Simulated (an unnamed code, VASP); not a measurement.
CdSe in VASP and in the unnamed code

The input POSCAR:

```
CdSe
1.0
    4.3021423044      0.0000000000      0.0000000000
   -2.1510711522      3.7257645263      0.0000000000
    0.0000000000      0.0000000000      7.0214577968
Cd Se
2 2
Direct
    0.3333333333      0.6666666667     -0.0091853384
    0.6666666667      0.3333333333      0.4908146616
    0.3333333333      0.6666666667      0.3851853384
    0.6666666667      0.3333333333      0.8851853384
```

Contents of INCAR.step1:

```
SYSTEM = CdSe
ALGO = Normal
EDIFF = 1E-4
ENCUT = 520
GGA = PE
ISMEAR = 0
LASPH = .TRUE.
LCHARG = .FALSE.
LREAL = .FALSE.
LWAVE = .TRUE.
NBANDS = 26
NELM = 100
PREC = Accurate
SIGMA = 0.01
```

File INCAR.step2:

```
SYSTEM = CdSe
ALGO = Normal
EDIFF = 1E-6
ENCUT = 520
ISIF = 2
ISMEAR = 0
ISTART = 1
LASPH = .TRUE.
LCHARG = .FALSE.
LMIXTAU = .TRUE.
LREAL = .FALSE.
LWAVE = .FALSE.
METAGGA = R2SCAN
NBANDS = 26
NELM = 100
PREC = Accurate
SIGMA = 0.01
```

The input KPOINTS:

```
k-points
0
G
  9 9 6
  0 0 0
```

Input for the unnamed code:

```yaml
crystal:
  lattice:
    - [4.3021423044, 0.0, 0.0]
    - [-2.1510711522, 3.7257645263, 0.0]
    - [0.0, 0.0, 7.0214577968]
  atoms:
    - { symbol: Cd, position: [0.3333333333, 0.6666666667, -0.0091853384] }
    - { symbol: Cd, position: [0.6666666667, 0.3333333333, 0.4908146616] }
    - { symbol: Se, position: [0.3333333333, 0.6666666667, 0.3851853384] }
    - { symbol: Se, position: [0.6666666667, 0.3333333333, 0.8851853384] }
basis:
  ecutwfc: 500
  xc_grid: 2
kpoints:
  mp_grid: { grid: [9, 9, 6] }
hamiltonian:
  xc: r2scan
  pseudopotentials: { kind: paw, paw: { folder: soft_1 } }
scf:
  occupations: { method: fixed }
output:
  forces: true
  stress: true
  eigenvalues: true
  polarization: {}
```

Change from the starting cell: polar distortion scaled by 0.85.

Alike in both runs: task single point; functional r2SCAN; k mesh 9 × 9 × 6; no spin polarisation.

|  | VASP | unnamed code |
| --- | --- | --- |
| version | VASP 6.6.1 | unnamed code |
| potentials or method | VASP PAW PBE potentials, release 64 (Cd, Se) | scalar-relativistic, plane waves, PAW |
| plane-wave cutoff (eV) | 520 | 500 |
| occupations | gaussian, width 0.01 eV | fixed |
| valence electrons in the cell | 36 | 72 |

|  | VASP | unnamed code | unnamed code less VASP |
| --- | --- | --- | --- |
| gap on the k mesh at the Fermi level (eV) | 1.21 | 1.22 | +0.006 |
| least direct gap on the mesh (eV) | 1.21 | 1.22 | +0.006 |
| pressure (GPa) | 2.0 | 1.7 | -0.28 |
| traceless stress, the component that is largest in VASP (GPa) | -2.50 | -2.42 | +0.080 |
| rms of the force components (eV/Å) | 0.282 | 0.275 | -0.0076 |

VASP's potentials were made for PBE, not for r2SCAN. Atom by atom the forces differ by 0.008 eV/Å (rms over components). VASP's potentials hold 36 valence electrons a cell and the unnamed code's 72, so a difference there can come from the potentials and not from the codes.

Run times:

|  | VASP | unnamed code |
| --- | --- | --- |
| wall time | not given | 14 s |
| run on | 1 core | 4 threads |
| processor | Intel Xeon 6975P-C (Granite Rapids) | Intel Xeon 6975P-C (Granite Rapids) |
| launch command | `mpirun -np 1 vasp_std > vasp.out` | `dft run input.yaml --threads 4 --pin off --max-ram 10240MiB --backend cpu --events-out ev --progress --plain --runs-dir out` |

Each time is that of a single run on a host shared with other jobs, which can slow it. A run may also have computed things that aren't shown. The unnamed code was a development build.
